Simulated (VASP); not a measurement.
# Al16HC in VASP: notebook, part 2 of 3

VASP 6.6.1. The steps go on from the part before.

**3. Single point, PBE+D3(BJ)**

INCAR reads:

```
SYSTEM = Al16HC
PREC     = Accurate       ! precision mode
ENCUT    = 520            ! plane-wave cutoff, eV
EDIFF    = 1E-6           ! SCF threshold, eV
ISMEAR   = -1             ! smearing method
SIGMA    = 0.15           ! smearing width, eV
LREAL    = Auto         
LASPH    = .TRUE.         ! aspherical terms in the spheres
NELM     = 60             ! most SCF steps
ALGO     = Normal         ! electronic algorithm
ISIF     = 2              ! what is computed and relaxed
LWAVE    = .FALSE.        ! write WAVECAR
LCHARG   = .FALSE.        ! write CHGCAR
GGA      = PE             ! functional
IVDW     = 12             ! dispersion correction
NBANDS   = 42             ! bands
```

KPOINTS reads:

```
Automatic mesh
0
G
  4 4 1
  0 0 0
```

POSCAR reads:

```
Al16HC
1.0
    5.7275650000      0.0000000000      0.0000000000
    0.0000000000      5.7275650000      0.0000000000
    0.0000000000      0.0000000000     18.0750000000
Al C H
16 1 1
Direct
    0.2499999564      0.2499999564      0.0553250346
    0.7500000436      0.2499999564      0.0553250346
    0.2499999564      0.7500000436      0.0553250346
    0.7500000436      0.7500000436      0.0553250346
   -0.0008595276      0.0020444988      0.1661732227
    0.5007415891     -0.0005084185      0.1667634855
   -0.0002271471      0.4993343594      0.1673363762
    0.4986846941      0.4996507242      0.1661664177
    0.2512432421      0.2478713031      0.2714320885
    0.7505109065      0.2524187853      0.2735321162
    0.2471879411      0.7488391664      0.2723907607
    0.7472610088      0.7515258229      0.2725034578
    0.0053892012     -0.0037970761      0.3864725311
    0.4806609790      0.0178812462      0.3914085201
    0.0053139510      0.4899644090      0.3978944398
    0.4956404685      0.4969359580      0.3877733887
    0.7316770739      0.7681128019      0.3851797510
    0.9002776922      0.5331710771      0.4792912310
```

Potentials or basis: VASP PAW PBE potentials, release 64 (Al, C, H).

On the command line:

```bash
$ cat potpaw_PBE.64/Al/POTCAR potpaw_PBE.64/C/POTCAR potpaw_PBE.64/H/POTCAR > POTCAR
$ mpirun -np 1 vasp_std > vasp.out
```

OUTCAR:

```text
SYSTEM = Al16HC
   PREC = Accurate
   ENCUT = 520
   EDIFF = 1E-6
   ISMEAR = -1
   LREAL = Auto
   LASPH = .TRUE.
   NELM = 60
   ISIF = 2
   GGA = PE
   IVDW = 12
 IVDW          = 12

 ion  position               nearest neighbor table
   1  0.250  0.250  0.055-   8 2.84   5 2.85   6 2.86   7 2.86   2 2.86   3 2.86   2 2.86   3 2.86

   2  0.750  0.250  0.055-   5 2.84   8 2.85   6 2.86   7 2.86   1 2.86   4 2.86   4 2.86   1 2.86

   3  0.250  0.750  0.055-   8 2.85   6 2.86   5 2.86   4 2.86   1 2.86   4 2.86   1 2.86   7 2.87

   4  0.750  0.750  0.055-   5 2.85   6 2.85   8 2.85   3 2.86   2 2.86   2 2.86   3 2.86   7 2.86

   5  0.999  0.002  0.166-   9 2.77  11 2.79  12 2.80  10 2.80   2 2.84   1 2.85   7 2.85   4 2.85
                             6 2.85   3 2.86   6 2.87   7 2.88
   6  0.501  0.999  0.167-   9 2.76  12 2.77  11 2.80  10 2.81   4 2.85   5 2.85   2 2.86   3 2.86
                             1 2.86   8 2.86   8 2.86   5 2.87
   7  1.000  0.499  0.167-  11 2.77   9 2.77  10 2.78  12 2.79   5 2.85   8 2.86   2 2.86   1 2.86
                             4 2.86   3 2.87   8 2.87   5 2.88
   8  0.499  0.500  0.166-   9 2.78  11 2.79  12 2.79  10 2.80   1 2.84   3 2.85   2 2.85   4 2.85
                             7 2.86   6 2.86   6 2.86   7 2.87
[... 231 lines left out ...]
      3      -7.1479      2.00000
      4      -5.6531      2.00000
      5      -5.3741      2.00000
      6      -5.3232      2.00000
[... 399 lines left out ...]
     37       3.6273      0.00000
     38       3.8293      0.00000
 [bands above 38 left out]

------------------------ aborting loop because EDIFF is reached ----------------------------------------

 Edisp (eV)   -4.11687

 E8    (eV) :    -1.8847

  FORCE on cell =-STRESS in cart. coord.  units (eV):
  Direction    XX          YY          ZZ          XY          YZ          ZX
  --------------------------------------------------------------------------------------
  -------------------------------------------------------------------------------------
  Total      -9.54304    -8.88855     0.86067    -0.67497    -1.02036     0.67175
  in kB     -25.78570   -24.01725     2.32556    -1.82380    -2.75707     1.81510
  external pressure =      -15.83 kB  Pullay stress =        0.00 kB

 VOLUME and BASIS-vectors are now :
 -----------------------------------------------------------------------------
  energy-cutoff  :      520.00
  volume of cell :      592.95
      direct lattice vectors                 reciprocal lattice vectors
     5.727565000  0.000000000  0.000000000     0.174594265  0.000000000  0.000000000
     0.000000000  5.727565000  0.000000000     0.000000000  0.174594265  0.000000000
     0.000000000  0.000000000 18.075000000     0.000000000  0.000000000  0.055325035

 POSITION                                       TOTAL-FORCE (eV/Angst)
 -----------------------------------------------------------------------------------
      1.43189      1.43189      1.00000        -0.027432      0.004660     -0.108415
      4.29567      1.43189      1.00000         0.037118     -0.060019      0.048578
      1.43189      4.29567      1.00000         0.052291     -0.021954      0.050865
      4.29567      4.29567      1.00000        -0.026232      0.021717      0.069200
      5.72264      0.01171      3.00358         0.008509      0.019968     -0.000357
      2.86803      5.72465      3.01425        -0.014212      0.014133      0.005995
[... 10 lines left out ...]
      4.19073      4.39942      6.96212        -0.152807      0.196134     -0.463253
      5.15640      3.05377      8.66319         0.423103     -0.612984      0.485471
 -----------------------------------------------------------------------------------
    total drift:                                0.009871      0.001988     -0.000094

  FREE ENERGIE OF THE ION-ELECTRON SYSTEM (eV)
  ---------------------------------------------------
  free  energy   TOTEN  =       -71.3554195793 eV

  energy  without entropy=      -70.8429607454  energy(sigma->0) =      -71.09919016
```

Run time: 7.7 min. Hardware: 1 thread of AMD EPYC 9R45 (Zen 5), shared host; peak memory 0.67 GiB.

Results:

- Free energy: -71.3554 eV
- Largest force: 0.889 eV/Å
- Band gap on the k mesh: zero (an odd number of electrons rules out a gap without spin polarisation)
- Dispersion energy per atom: -0.229 eV

Forces on the atoms (eV/Å):
```
Al  -0.027  0.005 -0.108
Al   0.037 -0.060  0.049
Al   0.052 -0.022  0.051
Al  -0.026  0.022  0.069
Al   0.009  0.020  0.000
Al  -0.014  0.014  0.006
Al   0.009 -0.006 -0.021
Al  -0.016 -0.005 -0.010
Al   0.000  0.014  0.043
Al   0.004  0.082 -0.030
Al  -0.054 -0.005 -0.037
Al  -0.029  0.043 -0.182
Al  -0.007  0.001 -0.017
Al  -0.076  0.096 -0.009
Al  -0.156  0.171  0.135
Al   0.025  0.048  0.040
C   -0.153  0.196 -0.463
H    0.423 -0.613  0.485
```

Caveat: there is no dipole correction, which matters where the two faces differ.

**4. Single point, PBE+D3(BJ)**

INCAR reads:

```
PREC = Accurate ; ENCUT = 520
EDIFF = 1E-6 ; ISMEAR = -1
SIGMA = 0.15 ; LREAL = Auto
LASPH = True ; NELM = 80
ALGO = Normal ; ISIF = 2
LWAVE = False ; LCHARG = False
GGA = PE ; IVDW = 12
NBANDS = 42
```

KPOINTS reads:

```
regular mesh
0
Gamma
  4 4 1
```

POSCAR reads:

```
Al16HC
1.0
    5.7275650000      0.0000000000      0.0000000000
    0.0000000000      5.7275650000      0.0000000000
    0.0000000000      0.0000000000     18.0750000000
Al C H
16 1 1
Direct
    0.2499999564      0.2499999564      0.0553250346
    0.7500000436      0.2499999564      0.0553250346
    0.2499999564      0.7500000436      0.0553250346
    0.7500000436      0.7500000436      0.0553250346
   -0.0013077110      0.0064074349      0.1657861134
    0.4979664133      0.0034899648      0.1663090456
   -0.0012799506      0.5008157917      0.1666330844
    0.4960044975      0.5005507576      0.1654301521
    0.2473803440      0.2541594901      0.2725961826
    0.7472032181      0.2590620971      0.2730308714
    0.2435202394      0.7534564863      0.2708845367
    0.7436636686      0.7564059072      0.2698134993
    0.0039917487      0.0016701687      0.3840629599
    0.4803898341      0.0230836315      0.3909578423
   -0.0107651332      0.5052791195      0.4028854772
    0.4847697058      0.5043171051      0.3863877178
    0.7328122858      0.7665578653      0.3828757400
    0.9488510388      0.4668418429      0.4898339142
```

Potentials or basis: VASP PAW PBE potentials, release 64 (Al, C, H).

On the command line:

```bash
$ cat potpaw_PBE.64/Al/POTCAR potpaw_PBE.64/C/POTCAR potpaw_PBE.64/H/POTCAR > POTCAR
$ mpirun -np 1 vasp_std > vasp.out
```

OUTCAR:

```text
PREC = Accurate
   ENCUT = 520
   EDIFF = 1E-6
   ISMEAR = -1
   LREAL = Auto
   LASPH = True
   NELM = 80
   ISIF = 2
   GGA = PE
   IVDW = 12
 IVDW          = 12

 ion  position               nearest neighbor table
   1  0.250  0.250  0.055-   5 2.83   8 2.83   6 2.83   7 2.86   2 2.86   3 2.86   2 2.86   3 2.86

[... 661 lines left out ...]
  -------------------------------------------------------------------------------------
  Total      -9.52067    -9.26829     0.41479    -0.04761    -0.64166     0.41308
  in kB     -25.72527   -25.04331     1.12078    -0.12863    -1.73379     1.11617
  external pressure =      -16.55 kB  Pullay stress =        0.00 kB

 VOLUME and BASIS-vectors are now :
 -----------------------------------------------------------------------------
  energy-cutoff  :      520.00
  volume of cell :      592.95
      direct lattice vectors                 reciprocal lattice vectors
     5.727565000  0.000000000  0.000000000     0.174594265  0.000000000  0.000000000
     0.000000000  5.727565000  0.000000000     0.000000000  0.174594265  0.000000000
     0.000000000  0.000000000 18.075000000     0.000000000  0.000000000  0.055325035

 POSITION                                       TOTAL-FORCE (eV/Angst)
 -----------------------------------------------------------------------------------
      1.43189      1.43189      1.00000        -0.047284      0.021808     -0.167248
      4.29567      1.43189      1.00000         0.038118     -0.047742      0.018291
      1.43189      4.29567      1.00000         0.040511     -0.007804      0.034256
      4.29567      4.29567      1.00000        -0.032925      0.040333      0.080159
      5.72008      0.03670      2.99658        -0.002877      0.010100     -0.001267
      2.85213      0.01999      3.00604        -0.005835      0.009052      0.001167
[... 10 lines left out ...]
      4.19723      4.39051      6.92048         0.003020      0.005321     -0.025446
      5.43461      2.67387      8.85375         0.143481     -0.201243      0.111738
 -----------------------------------------------------------------------------------
    total drift:                                0.003735     -0.009374     -0.014845

  FREE ENERGIE OF THE ION-ELECTRON SYSTEM (eV)
  ---------------------------------------------------
  free  energy   TOTEN  =       -71.7081816056 eV

  energy  without entropy=      -71.2022433556  energy(sigma->0) =      -71.45521248
```

OSZICAR:

```text
N       E                     dE             d eps       ncg     rms          rms(c)
DAV:   1     0.157317979827E+03    0.15732E+03   -0.16801E+04   840   0.924E+02
DAV:   2    -0.528676495045E+02   -0.21019E+03   -0.19917E+03  1056   0.158E+02
DAV:   3    -0.725030357098E+02   -0.19635E+02   -0.19046E+02  1320   0.425E+01
DAV:   4    -0.731804659708E+02   -0.67743E+00   -0.67466E+00  1136   0.917E+00
[... 14 lines left out ...]
DAV:  19    -0.675957364375E+02   -0.30663E-03   -0.21771E-05   962   0.188E-02    0.394E-03
DAV:  20    -0.675957624332E+02   -0.25996E-04   -0.37220E-06  1008   0.814E-03    0.225E-03
DAV:  21    -0.675957760790E+02   -0.13646E-04   -0.15092E-06   768   0.476E-03    0.567E-04
DAV:  22    -0.675957779200E+02   -0.18410E-05   -0.25711E-07   720   0.206E-03    0.311E-04
DAV:  23    -0.675957786717E+02   -0.75177E-06   -0.10308E-07   600   0.127E-03
   1 F= -.71708182E+02 E0= -.71455212E+02  d E =-.505938E+00
```

stdout:

```text
POSCAR found type information on POSCAR AlC H
 POSCAR found :  3 types and      18 ions
 scaLAPACK will be used
 LDA part: xc-table for (Slater+PW92), standard interpolation
 POSCAR, INCAR and KPOINTS ok, starting setup
 FFT: planning ... GRIDC
 FFT: planning ... GRID_SOFT
 FFT: planning ... GRID
 WAVECAR not read
 entering main loop
```

Wall time 7.1 min (1 thread of AMD EPYC 9R45 (Zen 5), shared host); peak memory 0.67 GiB.

What came out:

```yaml
Free_energy: -71.7082 eV
Largest_force: 0.271 eV/Å
Band_gap_on_the_k_mesh: zero (an odd number of electrons rules out a gap without spin polarisation)
Dispersion_energy_per_atom: -0.228 eV
```

Forces on the atoms (eV/Å):
```
Al  -0.047  0.022 -0.167
Al   0.038 -0.048  0.018
Al   0.041 -0.008  0.034
Al  -0.033  0.040  0.080
Al  -0.003  0.010 -0.001
Al  -0.006  0.009  0.001
Al  -0.001  0.004 -0.003
Al  -0.005  0.003 -0.007
Al  -0.008  0.015  0.008
Al  -0.010  0.023 -0.003
Al  -0.011  0.013 -0.014
Al  -0.011  0.014 -0.029
Al  -0.007  0.019 -0.024
Al  -0.001  0.012 -0.009
Al  -0.044  0.045  0.040
Al  -0.038  0.022 -0.012
C    0.003  0.005 -0.025
H    0.143 -0.201  0.112
```

Caveat: there is no dipole correction, which matters where the two faces differ.

**5. Single point, PBE+D3(BJ)**

INCAR reads:

```
SYSTEM = Al16HC
PREC = Accurate
ENCUT = 520
EDIFF = 1E-6
ISMEAR = -1
SIGMA = 0.15
LREAL = Auto
LASPH = .TRUE.
NELM = 100
ALGO = Normal
ISIF = 2
LWAVE = .FALSE.
LCHARG = .TRUE.
GGA = PE
IVDW = 12
LELF = .TRUE.
LVHAR = .TRUE.
NBANDS = 42
```

KPOINTS reads:

```
regular mesh
0
G
  4 4 1
  0 0 0
```

POSCAR reads:

```
Al16HC
1.0
    5.7275650000      0.0000000000      0.0000000000
    0.0000000000      5.7275650000      0.0000000000
    0.0000000000      0.0000000000     18.0750000000
Al C H
16 1 1
Direct
    0.2499999564      0.2499999564      0.0553250346
    0.7500000436      0.2499999564      0.0553250346
    0.2499999564      0.7500000436      0.0553250346
    0.7500000436      0.7500000436      0.0553250346
   -0.0027732553      0.0098942570      0.1665214385
    0.4980589483      0.0067711148      0.1666239004
   -0.0030524315      0.5036801852      0.1669158506
    0.4954973012      0.5029105737      0.1659422960
    0.2417187758      0.2597428401      0.2737441217
    0.7435280088      0.2628761088      0.2743057815
    0.2448038564      0.7586089377      0.2705962932
    0.7436095444      0.7599859626      0.2714814938
    0.0064526548      0.0060044714      0.3851394744
    0.4816839268      0.0250438013      0.3906647856
   -0.0061638759      0.5122524144      0.3991008022
    0.4834188700      0.5107430470      0.3869768741
    0.7378306488      0.7691872550      0.3860648409
    0.9562709459      0.3817975003      0.4780980360
```

On the command line:

```bash
$ cat potpaw_PBE.64/Al/POTCAR potpaw_PBE.64/C/POTCAR potpaw_PBE.64/H/POTCAR > POTCAR
$ mpirun -np 1 vasp_std > vasp.out
```

Wall time 7.1 min (1 thread of AMD EPYC 9R45 (Zen 5), shared host); peak memory 0.67 GiB.

The run converged. Its results:

```
Free energy                : -71.7835 eV
Largest force              : 0.164 eV/Å
Band gap on the k mesh     : zero (an odd number of electrons rules out a gap without spin polarisation)
Dispersion energy per atom : -0.229 eV
```

Forces in eV/Å, atoms in the order of the input:
```
Al  -0.070  0.031 -0.145
Al   0.067 -0.036  0.020
Al   0.016  0.008  0.058
Al  -0.025  0.047  0.091
Al  -0.002  0.005  0.005
Al   0.001  0.003  0.004
Al  -0.001  0.003  0.002
Al   0.001  0.002  0.005
Al  -0.007  0.009  0.003
Al  -0.004  0.011  0.006
Al   0.001  0.008 -0.002
Al  -0.002  0.006  0.006
Al   0.003  0.007  0.007
Al   0.000  0.000 -0.003
Al   0.009  0.009 -0.017
Al  -0.005  0.012  0.004
C    0.007  0.010  0.016
H    0.010 -0.135 -0.060
```

Levels at points of the mesh, in eV from the Fermi level:
```csv
k point,band 22,band 23,band 24,band 25,band 26,band 27,band 28,band 29,band 30,band 31
"(0.00, 0.00, 0.00)",-1.65,-1.57,-1.23,-0.86,-0.67,-0.26,-0.15,0.00,0.20,0.30
"(0.50, 0.00, 0.00)",-1.66,-1.32,-1.00,-0.70,-0.52,0.11,0.55,0.75,0.90,1.40
"(0.00, 0.50, 0.00)",-1.53,-1.34,-0.98,-0.65,-0.26,0.21,0.29,0.63,0.89,1.40
"(0.50, 0.50, 0.00)",-0.48,-0.26,-0.24,-0.18,0.05,0.08,0.82,0.85,0.90,0.95
```

Caveat: there is no dipole correction, which matters where the two faces differ.

[end of part 2 of 3]
